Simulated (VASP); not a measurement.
Wanted: the native input for a VASP 6.6.1 run.

- Task: single point
- Functional: PBE
- Potentials or basis: VASP PAW PBE potentials, release 64 (N, B, As_d)
- Cutoff: 700 eV
- k mesh: 10 × 10 × 10
- Occupations: fermi-dirac, width 0.02 eV
- Spin: no spin polarisation
- Dipole correction: no
- Further INCAR settings: ALGO = Normal; EDIFF = 1e-06; NBANDS = 26

The structure of B3AsN2 lies in POSCAR:

```
B3AsN2
1.0
   -1.4294269658      4.3051796500      2.0210863499
    1.4294269658     -4.3051796500      2.0210863499
    1.4294269658      4.3051796500     -2.0210863499
N B As
2 3 1
Direct
    0.3199258380     -0.0062255661      0.3261514041
    0.6676230298     -0.0062255661      0.6738485959
    0.5268807011      0.7187882707      0.8080924304
    0.9106958403      0.7187882707      0.1919075696
    0.3247863387      0.8247863387      0.5000000000
    0.0000882522      0.0000882522      0.0000000000
```

These files were run (other wordings do the same):

INCAR

```
PREC = Accurate
ENCUT = 700
EDIFF = 1E-6
ISMEAR = -1
SIGMA = 0.02
LREAL = False
LASPH = True
NELM = 120
ALGO = Normal
ISIF = 2
LWAVE = False
LCHARG = True
GGA = PE
LELF = True
LVHAR = True
NBANDS = 26
GGA_COMPAT = False
```

KPOINTS

```
regular mesh
0
Gamma
  10 10 10
```

Potentials or basis: VASP PAW PBE potentials, release 64 (N, B, As_d).

Launch:

```sh
$ cat potpaw_PBE.64/N/POTCAR potpaw_PBE.64/B/POTCAR potpaw_PBE.64/As_d/POTCAR > POTCAR
$ mpirun -np 1 vasp_std > vasp.out
```

Results of the run:

```json
{
  "Pressure": "-0.2 GPa",
  "Largest force": "0.029 eV/Å",
  "Band gap on the k mesh": "0.07 eV"
}
```

Caveat: semilocal functionals underestimate gaps, and a narrow one can read as zero.

It took 12 min on 1 thread of Intel(R) Xeon(R) Platinum 8375C CPU @ 2.90GHz (Ice Lake), with other jobs on the host, peak memory 0.55 GiB.
